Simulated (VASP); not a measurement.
# BaY (Pm-3m) in VASP: notebook

Runs on BaY. Level: PBE. Tasks: relaxation of cell and atoms, single point.

Everything below comes from runs of VASP 6.6.1. Logs are shortened: lines on timing, memory, paths and dates and some standing lists are left out, and cuts for length are marked.

### 1 The cell of the first run

Symmetry: Pm-3m, No. 221, cubic system. Conventional cell: a = 4.043 Å, b = 4.043 Å, c = 4.043 Å, α = 90.00°, β = 90.00°, γ = 90.00°. Within 4.6 Å of Ba (site symmetry m-3m) lie 8 Y at 3.50 Å and 6 Ba at 4.04 Å. Within 4.6 Å of Y (site symmetry m-3m) lie 8 Ba at 3.50 Å and 6 Y at 4.04 Å.

### 2 Relaxation of cell and atoms, PBE

The input, INCAR:

```
SYSTEM = BaY
PREC = Accurate
ENCUT = 600
EDIFF = 1E-6
ISMEAR = 0
SIGMA = 0.1
LREAL = .False.
LASPH = .True.
NELM = 60
ALGO = Fast
ISIF = 3
LWAVE = .False.
LCHARG = .False.
GGA = PE
IBRION = 2
NSW = 90
EDIFFG = -0.04
```

The input, KPOINTS:

```
Automatic mesh
0
Gamma
  4 4 4
  0 0 0
```

The input, POSCAR:

```
BaY
1.0
    4.0433183503      0.0000000000      0.0000000000
    0.0000000000      4.0433183503      0.0000000000
    0.0000000000      0.0000000000      4.0433183503
Ba Y
1 1
Direct
    0.0000000000      0.0000000000      0.0000000000
    0.5000000000      0.5000000000      0.5000000000
```

Potentials or basis: VASP PAW PBE potentials, release 64 (Ba_sv, Y_sv).

Command:

```
$ cat potpaw_PBE.64/Ba_sv/POTCAR potpaw_PBE.64/Y_sv/POTCAR > POTCAR
$ mpirun -np 1 vasp_std > vasp.out
```

OUTCAR:

```text
SYSTEM = BaY
   PREC = Accurate
   ENCUT = 600
   EDIFF = 1E-6
   ISMEAR = 0
   LREAL = .False.
   LASPH = .True.
   NELM = 60
   ISIF = 3
   GGA = PE
   IBRION = 2
   NSW = 90
   EDIFFG = -0.04

 ion  position               nearest neighbor table
   1  0.000  0.000  0.000-   2 3.50   2 3.50   2 3.50   2 3.50   2 3.50   2 3.50   2 3.50   2 3.50

   2  0.500  0.500  0.500-   1 3.50   1 3.50   1 3.50   1 3.50   1 3.50   1 3.50   1 3.50   1 3.50

  LATTYP: Found a simple cubic cell.
 ALAT       =     4.0433183503

  Lattice vectors:

 A1 = (   4.0433183503,   0.0000000000,   0.0000000000)
 A2 = (   0.0000000000,   4.0433183503,   0.0000000000)
 A3 = (   0.0000000000,   0.0000000000,   4.0433183503)

Analysis of symmetry for initial positions (statically):
=====================================================================
 Subroutine PRICEL returns:
 Original cell was already a primitive cell.

 Routine SETGRP: Setting up the symmetry group for a
 simple cubic supercell.

 Subroutine GETGRP returns: Found 48 space group operations
 (whereof 48 operations were pure point group operations)
 out of a pool of 48 trial point group operations.

The static configuration has the point symmetry O_h .

Analysis of symmetry for dynamics (positions and initial velocities):
=====================================================================
 Subroutine PRICEL returns:
 Original cell was already a primitive cell.

 Routine SETGRP: Setting up the symmetry group for a
 simple cubic supercell.

 Subroutine GETGRP returns: Found 48 space group operations
 (whereof 48 operations were pure point group operations)
 out of a pool of 48 trial point group operations.

The dynamic configuration has the point symmetry O_h .

 Subroutine INISYM returns: Found 48 space group operations
 (whereof 48 operations are pure point group operations),
 and found     1 'primitive' translations

----------------------------------------------------------------------------------------

                                     Primitive cell

  volume of cell :      66.1019

  direct lattice vectors                    reciprocal lattice vectors
     4.043318350  0.000000000  0.000000000     0.247321609  0.000000000  0.000000000
     0.000000000  4.043318350  0.000000000     0.000000000  0.247321609  0.000000000
     0.000000000  0.000000000  4.043318350     0.000000000  0.000000000  0.247321609

  length of vectors
     4.043318350  4.043318350  4.043318350     0.247321609  0.247321609  0.247321609

  position of ions in fractional coordinates (direct lattice)
     0.000000000  0.000000000  0.000000000
     0.500000000  0.500000000  0.500000000

  ion indices of the primitive-cell ions
   primitive index   ion index
                 1           1
                 2           2

----------------------------------------------------------------------------------------

 KPOINTS: Automatic mesh

Automatic generation of k-mesh.
 Grid dimensions read from file:
 generate k-points for:    4    4    4

 Generating k-lattice:

  Cartesian coordinates                     Fractional coordinates (reciprocal lattice)
     0.061830402  0.000000000  0.000000000     0.250000000  0.000000000  0.000000000
     0.000000000  0.061830402  0.000000000     0.000000000  0.250000000  0.000000000
     0.000000000  0.000000000  0.061830402     0.000000000  0.000000000  0.250000000

  Length of vectors
     0.061830402  0.061830402  0.061830402

  Shift w.r.t. Gamma in fractional coordinates (k-lattice)
     0.000000000  0.000000000  0.000000000

 Subroutine IBZKPT returns following result:
 ===========================================

 Found     10 irreducible k-points:

 Following reciprocal coordinates:
            Coordinates               Weight
  0.000000  0.000000  0.000000      1.000000
  0.250000  0.000000  0.000000      6.000000
  0.500000  0.000000  0.000000      3.000000
[... 34 lines left out ...]
   TEBEG  =    0.0;   TEEND  =   0.0 temperature during run
   PSTRESS=    0.0 pullay stress
   NELECT =      21.0000    total number of electrons
   NUPDOWN=      -1.0000    fix difference up-down
   EMIN   =  10.00;   EMAX   =-10.00  energy-range for DOS
   EFERMI =   0.00;   METHOD = LEGACY
   ISMEAR =     0;   SIGMA  =   0.10  broadening in eV -4-tet -1-fermi 0-gaus
   EFERMI_NEDOS =   21; number of points for ismear=-14 and -15
   IALGO  =     68    algorithm
   IMIX   =      4    mixing-type and parameters
     AMIX     =   0.40;   BMIX     =  1.00
     AMIX_MAG =   1.60;   BMIX_MAG =  1.00
  volume/ion in A,a.u.               =      33.05       223.04
  Fermi-wavevector in a.u.,A,eV,Ry     =   1.117060  2.110938 16.977676  1.247824
  Thomas-Fermi vector in A             =   2.253680
   LORBIT       =      0    0 simple, 1 ext, 2 COOP (PROOUT), +10 PAW based schemes
   GGA     = PE    functional components
   LHFCALC =     F    Hartree Fock is set to
   AEXX    =    0.0000 exact exchange contribution
   IVDW    =     0    specifies the selected vdW correction
   LEPSILON=     F    determine dielectric tensor
   LRPA    =     F    only Hartree local field effects (RPA)
 conjugate gradient relaxation of ions
 non-spin polarized calculation
 RMM-DIIS sequential band-by-band and
 Gauss-broadening in eV      SIGMA  =   0.10
  energy-cutoff  :      600.00
  volume of cell :       66.10
 maximum number of plane-waves:      2272
   NGX = 17   NGY = 17   NGZ = 17

--------------------------------------- Ionic step        1  -------------------------------------------

 number of electron      20.9999999 magnetization

 Free energy of the ion-electron system (eV)
  ---------------------------------------------------
  ext. energy  EPLUGINS =         0.00000000
  ---------------------------------------------------
  free energy    TOTEN  =        -7.12049877 eV

  energy without entropy =       -7.08356147  energy(sigma->0) =       -7.10203012

 E-fermi :   3.6935     XC(G=0):  -9.6008

 val. band max:        3.6726927668   @ k =   0.2500   0.2500   0.0000
 cond. band min:       3.7239775057   @ k =   0.5000   0.0000   0.0000
 fundamental gap:      0.0512847389
 Fermi energy:         3.6934542294

 k-point     1 :       0.0000    0.0000    0.0000
  band No.  band energies     occupation
      1     -39.1806      2.00000
      2     -23.9658      2.00000
      3     -19.1630      2.00000
      4     -19.1630      2.00000
      5     -19.1630      2.00000
      6      -9.0092      2.00000
      7      -9.0092      2.00000
      8      -9.0092      2.00000
      9       0.0828      2.00000
     10       2.0655      2.00000
     11       2.0655      2.00000
     12       5.6437      0.00000
     13       5.6437      0.00000
     14       5.6437      0.00000
[... 139 lines left out ...]
      1     -39.1661      2.00000
      2     -23.8112      2.00000
      3     -19.2377      2.00000
      4     -19.2377      2.00000
      5     -19.2377      2.00000
      6      -9.5966      2.00000
      7      -9.5966      2.00000
      8      -9.5966      2.00000
      9       3.5999      1.81431
     10       3.5999      1.81431
     11       3.5999      1.81431
     12       5.0488      0.00000
     13       5.0488      0.00000
     14       5.0488      0.00000

------------------------ aborting loop because EDIFF is reached ----------------------------------------

  FORCE on cell =-STRESS in cart. coord.  units (eV):
  Direction    XX          YY          ZZ          XY          YZ          ZX
  --------------------------------------------------------------------------------------
  -------------------------------------------------------------------------------------
  Total        3.4281262      3.4281262      3.4281262     -0.0000000     -0.0000000     -0.0000000
  in kB       83.0909221     83.0909221     83.0909221     -0.0000000     -0.0000000     -0.0000000
  external PRESSURE =      83.0909221 kB  Pullay stress =       0.0000000 kB
[... 23 lines left out ...]
--------------------------------------- Ionic step        2  -------------------------------------------

 number of electron      21.0000000 magnetization

------------------------ aborting loop EDIFF was not reached (unconverged)  ----------------------------

  FORCE on cell =-STRESS in cart. coord.  units (eV):
  Direction    XX          YY          ZZ          XY          YZ          ZX
  --------------------------------------------------------------------------------------
  -------------------------------------------------------------------------------------
  Total        0.5304138      0.5304138      0.5304138     -0.0000000      0.0000000      0.0000000
  in kB       10.1297352     10.1297352     10.1297352     -0.0000000      0.0000000      0.0000000
  external PRESSURE =      10.1297352 kB  Pullay stress =       0.0000000 kB
[... 23 lines left out ...]
--------------------------------------- Ionic step        3  -------------------------------------------

 number of electron      21.0000003 magnetization

 Free energy of the ion-electron system (eV)
  ---------------------------------------------------
  ext. energy  EPLUGINS =         0.00000000
  ---------------------------------------------------
  free energy    TOTEN  =        -7.61397256 eV

  energy without entropy =       -7.58733849  energy(sigma->0) =       -7.60065553

 E-fermi :   2.3566     XC(G=0):  -8.5005

 val. band max:        2.3143450317   @ k =   0.2500   0.2500   0.2500
 cond. band min:       2.5008081442   @ k =   0.5000   0.5000   0.2500
 fundamental gap:      0.1864631126
 Fermi energy:         2.3566420650

 k-point     1 :       0.0000    0.0000    0.0000
  band No.  band energies     occupation
      1     -41.3011      2.00000
      2     -25.5760      2.00000
      3     -21.2257      2.00000
      4     -21.2257      2.00000
      5     -21.2257      2.00000
      6     -10.7140      2.00000
      7     -10.7140      2.00000
      8     -10.7140      2.00000
      9      -1.2321      2.00000
     10       1.3836      2.00000
     11       1.3836      2.00000
     12       3.9261      0.00000
     13       3.9261      0.00000
     14       3.9261      0.00000
[... 139 lines left out ...]
      1     -41.2981      2.00000
      2     -25.5296      2.00000
      3     -21.2496      2.00000
      4     -21.2496      2.00000
      5     -21.2496      2.00000
      6     -10.9510      2.00000
      7     -10.9510      2.00000
      8     -10.9510      2.00000
      9       2.2622      1.81815
     10       2.2622      1.81815
     11       2.2622      1.81815
     12       3.0225      0.00000
     13       3.0225      0.00000
     14       3.0225      0.00000

------------------------ aborting loop because EDIFF is reached ----------------------------------------

  FORCE on cell =-STRESS in cart. coord.  units (eV):
  Direction    XX          YY          ZZ          XY          YZ          ZX
  --------------------------------------------------------------------------------------
  -------------------------------------------------------------------------------------
  Total        0.0727318      0.0727318      0.0727318      0.0000000      0.0000000     -0.0000000
  in kB        1.3232214      1.3232214      1.3232214      0.0000000      0.0000000     -0.0000000
  external PRESSURE =       1.3232214 kB  Pullay stress =       0.0000000 kB
[... 17 lines left out ...]
  FREE ENERGIE OF THE ION-ELECTRON SYSTEM (eV)
  ---------------------------------------------------
  free  energy   TOTEN  =        -7.6139725607 eV

  energy  without entropy=       -7.5873384921  energy(sigma->0) =       -7.60065553

 reached required accuracy - stopping structural energy minimisation
```

Run time: 64 s. Hardware: 1 thread of Intel Xeon 6975P-C (Granite Rapids), shared host; peak memory 0.2 GiB.

What came out:

- Free energy: -7.6140 eV
- Relaxed volume: 44.03 Å³/atom
- Relaxed cell: a = 4.449 Å, b = 4.449 Å, c = 4.449 Å, α = 90.00°, β = 90.00°, γ = 90.00°
- Space group after relaxing (to 0.1 Å): Pm-3m (No. 221)
- Energy gained by relaxing: 246.7 meV/atom
- Ionic steps: 3
- Pressure after relaxing: 0.1 GPa
- Band gap on the k mesh: zero (an odd number of electrons rules out a gap without spin polarisation)

Step by step:
```csv
step,energy change (eV),largest force (eV/Å),pressure (GPa),volume (Å³)
1,0.0000,0.0000,8.31,66.10
2,-0.4769,0.0000,1.01,83.89
3,-0.4935,0.0000,0.13,88.06
```

Final structure:
```
CELL_PARAMETERS angstrom
4.44905 0.00000 0.00000
0.00000 4.44905 0.00000
0.00000 0.00000 4.44905
ATOMIC_POSITIONS crystal
Ba 0.00000 0.00000 0.00000
Y 0.50000 0.50000 0.50000
```

Caveat: the k points lie up to 0.35 Å⁻¹ apart in the final cell, too coarse for converged energies and pressures of a metal; the volume moved by over 15 % at a fixed basis, so the end points are rough; spin-orbit coupling is left out, which moves the levels of the heavy elements.

### 3 Single point, PBE

This run uses another cell than the first one, of 43.22 Å³/atom.

The input, INCAR:

```
SYSTEM = BaY
PREC = Accurate
ENCUT = 520
EDIFF = 1E-6
ISMEAR = 0
SIGMA = 0.1
LREAL = .FALSE.
LASPH = .TRUE.
NELM = 60
ALGO = Fast
ISIF = 2
LWAVE = .FALSE.
LCHARG = .FALSE.
GGA = PE
NBANDS = 18
```

The input, KPOINTS:

```
Automatic mesh
0
G
  12 12 12
  0 0 0
```

The input, POSCAR:

```
BaY
1.0
    4.4214198774      0.0000000000      0.0000000000
    0.0000000000      4.4214198774      0.0000000000
    0.0000000000      0.0000000000      4.4214198774
Ba Y
1 1
Direct
    0.0000000000      0.0000000000      0.0000000000
    0.5000000000      0.5000000000      0.5000000000
```

Potentials or basis: VASP PAW PBE potentials, release 64 (Ba_sv, Y_sv).

Command:

```
$ cat potpaw_PBE.64/Ba_sv/POTCAR potpaw_PBE.64/Y_sv/POTCAR > POTCAR
$ mpirun -np 1 vasp_std > vasp.out
```

Run time: 3.2 min. Hardware: 1 thread of Intel Xeon 6975P-C (Granite Rapids), shared host; peak memory 0.34 GiB.

Results (log left out):

| Item | Value |
| --- | --- |
| Free energy | -7.6541 eV |
| Pressure | 0.1 GPa |
| Band gap on the k mesh | zero (an odd number of electrons rules out a gap without spin polarisation) |

Levels at points of the mesh, in eV from the Fermi level:
| k point | band 9 | band 10 | band 11 | band 12 | band 13 | band 14 |
| --- | --- | --- | --- | --- | --- | --- |
| (0.00, 0.00, 0.00) | -3.65 | -1.05 | -1.05 | 1.55 | 1.55 | 1.55 |
| (0.50, 0.00, 0.00) | -1.35 | -1.26 | 0.15 | 1.04 | 1.48 | 1.48 |
| (0.50, 0.50, 0.00) | -1.87 | -1.00 | 0.36 | 0.36 | 1.39 | 1.39 |
| (0.50, 0.50, 0.50) | -0.14 | -0.14 | -0.14 | 0.65 | 0.65 | 0.65 |

Caveat: spin-orbit coupling is left out, which moves the levels of the heavy elements.

### 4 Relaxation of cell and atoms, PBE

This run uses another cell than the first one, of 43.22 Å³/atom.

The input, INCAR:

```
PREC = Accurate
ENCUT = 600
EDIFF = 1E-6
ISMEAR = 0
SIGMA = 0.1
LREAL = F
LASPH = T
NELM = 100
ALGO = Fast
ISIF = 3
LWAVE = F
LCHARG = F
GGA = PE
IBRION = 2
NSW = 100
EDIFFG = -0.01
```

The input, KPOINTS:

```
Automatic mesh
0
Gamma
  12 12 12
```

POSCAR is that of step 3.

Potentials or basis: VASP PAW PBE potentials, release 64 (Ba_sv, Y_sv).

Command:

```
$ cat potpaw_PBE.64/Ba_sv/POTCAR potpaw_PBE.64/Y_sv/POTCAR > POTCAR
$ mpirun -np 1 vasp_std > vasp.out
```

OUTCAR:

```text
PREC = Accurate
   ENCUT = 600
   EDIFF = 1E-6
   ISMEAR = 0
   LREAL = F
   LASPH = T
   NELM = 100
   ISIF = 3
   GGA = PE
   IBRION = 2
   NSW = 100
   EDIFFG = -0.01

 ion  position               nearest neighbor table
   1  0.000  0.000  0.000-   2 3.83   2 3.83   2 3.83   2 3.83   2 3.83   2 3.83   2 3.83   2 3.83

   2  0.500  0.500  0.500-   1 3.83   1 3.83   1 3.83   1 3.83   1 3.83   1 3.83   1 3.83   1 3.83

  LATTYP: Found a simple cubic cell.
 ALAT       =     4.4214198774

  Lattice vectors:
[... 646 lines left out ...]

  FORCE on cell =-STRESS in cart. coord.  units (eV):
  Direction    XX          YY          ZZ          XY          YZ          ZX
  --------------------------------------------------------------------------------------
  -------------------------------------------------------------------------------------
  Total        0.0156708      0.0156708      0.0156708      0.0000000      0.0000000      0.0000000
  in kB        0.2890401      0.2890401      0.2890401      0.0000000      0.0000000      0.0000000
  external PRESSURE =       0.2890401 kB  Pullay stress =       0.0000000 kB

 VOLUME and BASIS-vectors are now :
 -----------------------------------------------------------------------------
  energy-cutoff  :      600.00
  volume of cell :       86.86
      direct lattice vectors                 reciprocal lattice vectors
     4.428746879 -0.000000000 -0.000000000     0.225797506  0.000000000 -0.000000000
    -0.000000000  4.428746879 -0.000000000     0.000000000  0.225797506 -0.000000000
     0.000000000  0.000000000  4.428746879     0.000000000  0.000000000  0.225797506

 POSITION                                       TOTAL-FORCE (eV/Angst)
 -----------------------------------------------------------------------------------
      0.00000      0.00000      0.00000         0.000000     -0.000000      0.000000
      2.21437      2.21437      2.21437        -0.000000      0.000000      0.000000
 -----------------------------------------------------------------------------------
    total drift:                                0.000000      0.000000      0.000000

  FREE ENERGIE OF THE ION-ELECTRON SYSTEM (eV)
  ---------------------------------------------------
  free  energy   TOTEN  =        -7.6543097837 eV

  energy  without entropy=       -7.6332927088  energy(sigma->0) =       -7.64380125

 reached required accuracy - stopping structural energy minimisation
```

It took 3.4 min on 1 thread of Intel Xeon 6975P-C (Granite Rapids), shared host; peak memory 0.36 GiB.

What came out:

- Free energy: -7.6543 eV
- Relaxed volume: 43.43 Å³/atom
- Relaxed cell: a = 4.429 Å, b = 4.429 Å, c = 4.429 Å, α = 90.00°, β = 90.00°, γ = 90.00°
- Space group after relaxing (to 0.1 Å): Pm-3m (No. 221)
- Energy gained by relaxing: 0.1 meV/atom
- Ionic steps: 2
- Pressure after relaxing: 0.0 GPa
- Band gap on the k mesh: zero (an odd number of electrons rules out a gap without spin polarisation)

Step by step:
```tsv
step	energy change (eV)	largest force (eV/Å)	pressure (GPa)	volume (Å³)
1	0.0000	0.0000	0.13	86.43
2	-0.0002	0.0000	0.03	86.86
```

Final structure:
```cif
data_structure
_symmetry_space_group_name_H-M 'P 1'
_symmetry_Int_Tables_number 1
_cell_length_a 4.4287
_cell_length_b 4.4287
_cell_length_c 4.4287
_cell_angle_alpha 90.000
_cell_angle_beta 90.000
_cell_angle_gamma 90.000
_cell_volume 86.86
loop_
_atom_site_label
_atom_site_type_symbol
_atom_site_fract_x
_atom_site_fract_y
_atom_site_fract_z
_atom_site_occupancy
Ba1 Ba 0.00000 0.00000 0.00000 1
Y1 Y 0.50000 0.50000 0.50000 1
```

Caveat: spin-orbit coupling is left out, which moves the levels of the heavy elements.

### 5 Overview

```tsv
task	cell	k mesh	cutoff (eV)	gap on the mesh (eV)	pressure (GPa)	relaxed volume (Å³/atom)
relaxation of cell and atoms	relaxed from a = 4.043 Å, 2 atoms	4 × 4 × 4	600	none	0.1	44.03
single point	a = 4.421 Å, 2 atoms	12 × 12 × 12	520	none	0.1	-
relaxation of cell and atoms	relaxed from a = 4.421 Å, 2 atoms	12 × 12 × 12	600	none	0.0	43.43
```

Alike in all rows: level PBE; potentials or basis VASP PAW PBE potentials, release 64 (Ba_sv, Y_sv); no spin polarisation; smearing gaussian 0.1 eV.

Caveats: some runs use coarse meshes; spin-orbit coupling is left out, which moves the levels of the heavy elements; the volume moved by over 15 % at a fixed basis, so the end points are rough (at least some runs).

Absolute energies hang on the potentials; compare differences alone.

The gap in the log of VASP goes by the Fermi energy; the results here count the filled bands.